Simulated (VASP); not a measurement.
A run of VASP 6.6.1:

Contents of INCAR:

```
SYSTEM = HgS
PREC = Accurate
ENCUT = 500
EDIFF = 1E-6
ISMEAR = 0
SIGMA = 0.01
LREAL = .FALSE.
LASPH = .TRUE.
NELM = 120
ALGO = Normal
ISIF = 2
LWAVE = .FALSE.
LCHARG = .TRUE.
GGA = PE
LELF = .TRUE.
LVHAR = .TRUE.
NBANDS = 36
GGA_COMPAT = .FALSE.
```

KPOINTS

```
Automatic mesh
0
G
  5 5 2
  0 0 0
```

Contents of POSCAR:

```
HgS
1.0
    4.1815217056      0.0000000000      0.0000000000
   -2.0907608528      3.6213037222      0.0000000000
    0.0000000000      0.0000000000      9.5796695094
Hg S
3 3
Direct
    0.7198000000      0.0000000000      0.6666666667
    0.0000000000      0.7198000000      0.3333333333
    0.2802000000      0.2802000000      0.0000000000
    0.4889000000      0.0000000000      0.1666666667
    0.0000000000      0.4889000000      0.8333333333
    0.5111000000      0.5111000000      0.5000000000
```

Potentials or basis: VASP PAW PBE potentials, release 64 (Hg, S).

Command:

```bash
$ cat potpaw_PBE.64/Hg/POTCAR potpaw_PBE.64/S/POTCAR > POTCAR
$ mpirun -np 1 vasp_std > vasp.out
```

Hardware: 1 thread of Intel(R) Xeon(R) Platinum 8124M CPU @ 3.00GHz (Skylake/Cascade Lake), with other jobs on the host.

Task: Estimate the wall time of this run.

Result: Run time: 42 s on 1 thread of Intel(R) Xeon(R) Platinum 8124M CPU @ 3.00GHz (Skylake/Cascade Lake), on a shared host, peak memory 0.25 GiB. Counts: scf iterations 15, k points 10.
